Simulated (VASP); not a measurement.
# TiN (Fm-3m) in VASP: single point with PBE

Aim: the single point of TiN with PBE.

Everything below comes from runs of VASP 6.6.1. Logs are shortened: lines on timing, memory, paths and dates and some standing lists are left out, and cuts for length are marked.

### Step 1. The cell of the first run

It takes space group Fm-3m (No. 225, cubic). Conventional cell: a = 4.247 Å, b = 4.247 Å, c = 4.247 Å, α = 90.00°, β = 90.00°, γ = 90.00°. Within 2.8 Å of Ti (site symmetry m-3m) lie 6 N at 2.12 Å. Within 2.8 Å of N (site symmetry m-3m) lie 6 Ti at 2.12 Å.

### Step 2. Single point, PBE

Input file INCAR:

```
SYSTEM = TiN
  PREC = Accurate
  ENCUT = 600
  EDIFF = 1E-6
  ISMEAR = 0
  SIGMA = 0.1
  LREAL = .False.
  LASPH = .True.
  NELM = 120
  ALGO = Normal
  ISIF = 2
  LWAVE = .False.
  LCHARG = .False.
  GGA = PE
  NBANDS = 25
  GGA_COMPAT = .False.
```

Input file KPOINTS:

```
Automatic mesh
0
Gamma
  8 8 16
  0 0 0
```

Input file POSCAR:

```
TiN
1.0
    4.2468499280      0.0000000000      0.0000000000
    0.0000000000      4.2468499280      0.0000000000
   -2.1234249640      0.0000000000      2.1234249640
Ti N
2 2
Direct
    0.0000000000      0.0000000000      0.0000000000
    0.5000000000      0.5000000000      0.0000000000
    0.0000000000      0.5000000000      0.0000000000
    0.5000000000      0.0000000000      0.0000000000
```

Potentials or basis: VASP PAW PBE potentials, release 64 (Ti_sv, N).

Started as:

```console
> cat potpaw_PBE.64/Ti_sv/POTCAR potpaw_PBE.64/N/POTCAR > POTCAR
> mpirun -np 1 vasp_std > vasp.out
```

OUTCAR:

```text
SYSTEM = TiN
   PREC = Accurate
   ENCUT = 600
   EDIFF = 1E-6
   ISMEAR = 0
   LREAL = .False.
   LASPH = .True.
   NELM = 120
   ISIF = 2
   GGA = PE

 ion  position               nearest neighbor table
   1  0.000  0.000  0.000-   4 2.12   3 2.12   4 2.12   3 2.12   4 2.12   4 2.12
   2  0.500  0.500  0.000-   3 2.12   3 2.12   4 2.12   4 2.12   3 2.12   3 2.12
   3  0.000  0.500  0.000-   2 2.12   1 2.12   2 2.12   1 2.12   2 2.12   2 2.12
   4  0.500  0.000  0.000-   1 2.12   1 2.12   2 2.12   2 2.12   1 2.12   1 2.12

  LATTYP: Found a simple tetragonal cell.
 ALAT       =     3.0029763828
 C/A-ratio  =     1.4142135624

  Lattice vectors:

 A1 = (  -2.1234249640,   0.0000000000,  -2.1234249640)
 A2 = (  -2.1234249640,   0.0000000000,   2.1234249640)
 A3 = (   0.0000000000,   4.2468499280,   0.0000000000)

Analysis of symmetry for initial positions (statically):
=====================================================================
 Subroutine PRICEL returns following result:

  LATTYP: Found a face centered cubic cell.
 ALAT       =     4.2468499280

  Lattice vectors:

 A1 = (   0.0000000000,   2.1234249640,  -2.1234249640)
 A2 = (  -2.1234249640,   0.0000000000,  -2.1234249640)
 A3 = (  -2.1234249640,   2.1234249640,   0.0000000000)

   2 primitive cells build up your supercell.

 Routine SETGRP: Setting up the symmetry group for a
 simple tetragonal supercell.

 Subroutine GETGRP returns: Found 16 space group operations
 (whereof 16 operations were pure point group operations)
 out of a pool of 16 trial point group operations.

The static configuration has the point symmetry D_4h.

Analysis of symmetry for dynamics (positions and initial velocities):
=====================================================================
 Subroutine PRICEL returns following result:

  LATTYP: Found a face centered cubic cell.
 ALAT       =     4.2468499280

  Lattice vectors:

 A1 = (   0.0000000000,   2.1234249640,  -2.1234249640)
 A2 = (  -2.1234249640,   0.0000000000,  -2.1234249640)
 A3 = (  -2.1234249640,   2.1234249640,   0.0000000000)

   2 primitive cells build up your supercell.

 Routine SETGRP: Setting up the symmetry group for a
 simple tetragonal supercell.

 Subroutine GETGRP returns: Found 16 space group operations
 (whereof 16 operations were pure point group operations)
 out of a pool of 16 trial point group operations.

The dynamic configuration has the point symmetry D_4h.

 Subroutine INISYM returns: Found 16 space group operations
 (whereof 16 operations are pure point group operations),
 and found     2 'primitive' translations

----------------------------------------------------------------------------------------

                                     Primitive cell

  volume of cell :      19.1488

  direct lattice vectors                    reciprocal lattice vectors
     0.000000000  2.123424964 -2.123424964     0.235468645  0.235468645 -0.235468645
    -2.123424964  0.000000000 -2.123424964    -0.235468645 -0.235468645 -0.235468645
    -2.123424964  2.123424964  0.000000000    -0.235468645  0.235468645  0.235468645

  length of vectors
     3.002976383  3.002976383  3.002976383     0.407843658  0.407843658  0.407843658

  position of ions in fractional coordinates (direct lattice)
     0.000000000  0.000000000  0.000000000
     0.500000000  0.500000000  0.500000000

  ion indices of the primitive-cell ions
   primitive index   ion index
                 1           1
                 2           3

----------------------------------------------------------------------------------------

 KPOINTS: Automatic mesh

Automatic generation of k-mesh.
 Grid dimensions read from file:
 generate k-points for:    8    8   16

 Generating k-lattice:

  Cartesian coordinates                     Fractional coordinates (reciprocal lattice)
     0.029433581  0.000000000  0.029433581     0.125000000  0.000000000  0.000000000
     0.000000000  0.029433581  0.000000000     0.000000000  0.125000000  0.000000000
     0.000000000  0.000000000  0.029433581     0.000000000  0.000000000  0.062500000

  Length of vectors
     0.041625369  0.029433581  0.029433581

  Shift w.r.t. Gamma in fractional coordinates (k-lattice)
     0.000000000  0.000000000  0.000000000

 Subroutine IBZKPT returns following result:
 ===========================================

 Found    125 irreducible k-points:

 Following reciprocal coordinates:
            Coordinates               Weight
  0.000000  0.000000  0.000000      1.000000
  0.125000  0.000000  0.000000      4.000000
  0.250000  0.000000  0.000000      4.000000
  0.375000  0.000000  0.000000      4.000000
  0.500000  0.000000  0.000000      2.000000
  0.000000  0.125000  0.000000      2.000000
[... 16 lines left out ...]
  0.250000  0.500000  0.000000      4.000000
  0.375000  0.500000  0.000000      4.000000
 [... further k-points ...]
   k-points           NKPTS =    125   k-points in BZ     NKDIM =    125   number of bands    NBANDS=     25
   number of dos      NEDOS =    301   number of ions     NIONS =      4
   total plane-waves  NPLWV =  31104
   dimension x,y,z NGX =    36 NGY =   36 NGZ =   24
   dimension x,y,z NGXF=    72 NGYF=   72 NGZF=   48
   ions per type =               2   2
   NGX,Y,Z   is equivalent  to a cutoff of  14.09, 14.09, 13.29 a.u.
   NGXF,Y,Z  is equivalent  to a cutoff of  28.18, 28.18, 26.57 a.u.
 SYSTEM =  TiN
   PREC   = accura    normal or accurate (medium, high low for compatibility)
   ISTART =      0    job   : 0-new  1-cont  2-samecut
   ICHARG =      2    charge: 1-file 2-atom 10-const
   ISPIN  =      1    spin polarized calculation?
   LNONCOLLINEAR =      F non collinear calculations
   LSORBIT =      F    spin-orbit coupling
   LASPH  =      T    aspherical Exc in radial PAW
   ENCUT  =  600.0 eV  44.10 Ry    6.64 a.u.   8.48  8.48  6.00*2*pi/ulx,y,z
   NELM   =    120;   NELMIN=  2; NELMDL= -5     # of ELM steps
   EDIFF  = 0.1E-05   stopping-criterion for ELM
   LREAL  =      F    real-space projection
   EDIFFG = 0.1E-04   stopping-criterion for IOM
   NSW    =      0    number of steps for IOM
   IBRION =     -1    ionic relax: 0-MD 1-quasi-New 2-CG
   NFREE  =      0    steps in history (QN), initial steepest desc. (CG)
   ISIF   =      2    stress and relaxation
   ISYM   =      2    0-nonsym 1-usesym 2-fastsym
   POTIM  = 0.5000    time-step for ionic-motion
   TEBEG  =    0.0;   TEEND  =   0.0 temperature during run
   PSTRESS=    0.0 pullay stress
   NELECT =      34.0000    total number of electrons
   NUPDOWN=      -1.0000    fix difference up-down
   EMIN   =  10.00;   EMAX   =-10.00  energy-range for DOS
   EFERMI =   0.00;   METHOD = LEGACY
   ISMEAR =     0;   SIGMA  =   0.10  broadening in eV -4-tet -1-fermi 0-gaus
   EFERMI_NEDOS =   21; number of points for ismear=-14 and -15
   IALGO  =     38    algorithm
   IMIX   =      4    mixing-type and parameters
     AMIX     =   0.40;   BMIX     =  1.00
     AMIX_MAG =   1.60;   BMIX_MAG =  1.00
  volume/ion in A,a.u.               =       9.57        64.61
  Fermi-wavevector in a.u.,A,eV,Ry     =   1.573418  2.973330 33.683201  2.475645
  Thomas-Fermi vector in A             =   2.674706
   LORBIT       =      0    0 simple, 1 ext, 2 COOP (PROOUT), +10 PAW based schemes
   GGA     = PE    functional components
   LHFCALC =     F    Hartree Fock is set to
   AEXX    =    0.0000 exact exchange contribution
   IVDW    =     0    specifies the selected vdW correction
   LEPSILON=     F    determine dielectric tensor
   LRPA    =     F    only Hartree local field effects (RPA)
 non-spin polarized calculation
 Gauss-broadening in eV      SIGMA  =   0.10
  energy-cutoff  :      600.00
  volume of cell :       38.30
 maximum number of plane-waves:      1304
 NGX is ok and might be reduce to    36

 number of electron      33.9999996 magnetization

 Free energy of the ion-electron system (eV)
  ---------------------------------------------------
  ext. energy  EPLUGINS =         0.00000000
  ---------------------------------------------------
  free energy    TOTEN  =       -39.27439416 eV

  energy without entropy =      -39.26273287  energy(sigma->0) =      -39.26856351

 E-fermi :  11.4244     XC(G=0): -12.9997

 val. band max:       11.4195193284   @ k =   0.1250   0.2500   0.0625
 cond. band min:      11.4366006506   @ k =   0.1250   0.1250   0.2500
 fundamental gap:      0.0170813222
 Fermi energy:        11.4244226246

 k-point     1 :       0.0000    0.0000    0.0000
  band No.  band energies     occupation
      1     -46.4725      2.00000
      2     -46.3469      2.00000
      3     -22.9814      2.00000
      4     -22.6576      2.00000
      5     -22.6576      2.00000
      6     -22.4554      2.00000
[... 17 lines left out ...]
     24      13.7689      0.00000
     25      13.7689      0.00000

 k-point     2 :       0.1250    0.0000    0.0000
  band No.  band energies     occupation
      1     -46.4631      2.00000
      2     -46.3469      2.00000
      3     -22.9572      2.00000
      4     -22.7011      2.00000
      5     -22.6434      2.00000
      6     -22.5159      2.00000
[... 17 lines left out ...]
     24      13.7062      0.00000
     25      13.7607      0.00000

 k-point     3 :       0.2500    0.0000    0.0000
  band No.  band energies     occupation
      1     -46.4383      2.00000
      2     -46.3492      2.00000
      3     -22.8901      2.00000
      4     -22.8017      2.00000
      5     -22.6628      2.00000
      6     -22.6058      2.00000
[... 552 lines left out ...]
 k-point    23 :       0.2500    0.5000    0.0000
  band No.  band energies     occupation
      1     -46.3935      2.00000
      2     -46.3935      2.00000
      3     -22.9216      2.00000
      4     -22.9216      2.00000
      5     -22.5336      2.00000
      6     -22.5336      2.00000
[... 17 lines left out ...]
     24      15.1260      0.00000
     25      16.1575      0.00000

 k-point    24 :       0.3750    0.5000    0.0000
  band No.  band energies     occupation
      1     -46.3821      2.00000
      2     -46.3821      2.00000
      3     -23.0410      2.00000
      4     -23.0410      2.00000
      5     -22.5173      2.00000
      6     -22.5173      2.00000
[... 17 lines left out ...]
     24      16.5020      0.00000
     25      16.7829      0.00000

 [... further k-points ...]

------------------------ aborting loop because EDIFF is reached ----------------------------------------

  FORCE on cell =-STRESS in cart. coord.  units (eV):
  Direction    XX          YY          ZZ          XY          YZ          ZX
  --------------------------------------------------------------------------------------
  -------------------------------------------------------------------------------------
  Total        0.0961390      0.0961821      0.0961390     -0.0000000     -0.0000000      0.0000000
  in kB        4.0219741      4.0237778      4.0219741     -0.0000000     -0.0000000      0.0000000
  external PRESSURE =       4.0225753 kB  Pullay stress =       0.0000000 kB

 VOLUME and BASIS-vectors are now :
 -----------------------------------------------------------------------------
  energy-cutoff  :      600.00
  volume of cell :       38.30
      direct lattice vectors                 reciprocal lattice vectors
     4.246849928  0.000000000  0.000000000     0.235468645  0.000000000  0.235468645
     0.000000000  4.246849928  0.000000000     0.000000000  0.235468645  0.000000000
    -2.123424964  0.000000000  2.123424964     0.000000000  0.000000000  0.470937291

 POSITION                                       TOTAL-FORCE (eV/Angst)
 -----------------------------------------------------------------------------------
      0.00000      0.00000      0.00000        -0.000000     -0.000000     -0.000000
      2.12342      2.12342      0.00000         0.000000      0.000000     -0.000000
      0.00000      2.12342      0.00000         0.000000     -0.000000     -0.000000
      2.12342      0.00000      0.00000        -0.000000     -0.000000      0.000000
 -----------------------------------------------------------------------------------
    total drift:                                0.000000      0.000000     -0.000000

  FREE ENERGIE OF THE ION-ELECTRON SYSTEM (eV)
  ---------------------------------------------------
  free  energy   TOTEN  =       -39.2743941602 eV

  energy  without entropy=      -39.2627328659  energy(sigma->0) =      -39.26856351
```

It took 6.4 min on 1 thread of Intel Xeon 8481C, shared host; peak memory 0.27 GiB.

Results:

```yaml
Free_energy: -39.2744 eV
Pressure: 0.4 GPa
Band_gap_on_the_k_mesh: zero (bands 17 and 18 overlap by 4.72 eV)
```
